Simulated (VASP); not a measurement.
CuI: single point with r2SCAN0

The system is CuI.

```
CELL_PARAMETERS angstrom
0.00000 3.01204 3.01204
3.01204 0.00000 3.01204
3.01204 3.01204 0.00000
ATOMIC_POSITIONS crystal
Cu 0.25000 0.25000 0.25000
I 0.00000 0.00000 0.00000
```

```json
{"Program": "VASP 6.6.1", "Task": "single point", "Functional": "r2SCAN0", "Potentials or basis": "VASP PAW PBE potentials, release 64 (Cu, I)", "Cutoff": "520 eV", "k mesh": "6 × 6 × 6", "Occupations": "gaussian, width 0.01 eV", "Spin": "no spin polarisation"}
```

| Item | Value |
| --- | --- |
| Pressure | 0.5 GPa |
| Band gap on the k mesh | 3.62 eV |

Levels at points of the mesh, in eV from the valence-band top:
```csv
k point,band 6,band 7,band 8,band 9,band 10,band 11,band 12,band 13
"(0.00, 0.00, 0.00)",-2.62,0.00,0.00,0.00,3.62,7.28,7.28,7.28
"(0.50, 0.00, 0.00)",-2.60,-2.54,-0.89,-0.89,4.58,7.77,7.77,9.74
"(0.50, 0.50, 0.00)",-2.54,-2.40,-2.06,-2.06,4.68,5.16,12.16,12.87
```

Run time: 30 min on 1 thread of Intel(R) Xeon(R) Platinum 8488C (Sapphire Rapids), with other jobs on the host, peak memory 0.22 GiB.

Caveat: the PAW data sets were made with another functional, which shifts forces and pressure a little; spin-orbit coupling is left out, which moves the levels of the heavy elements.
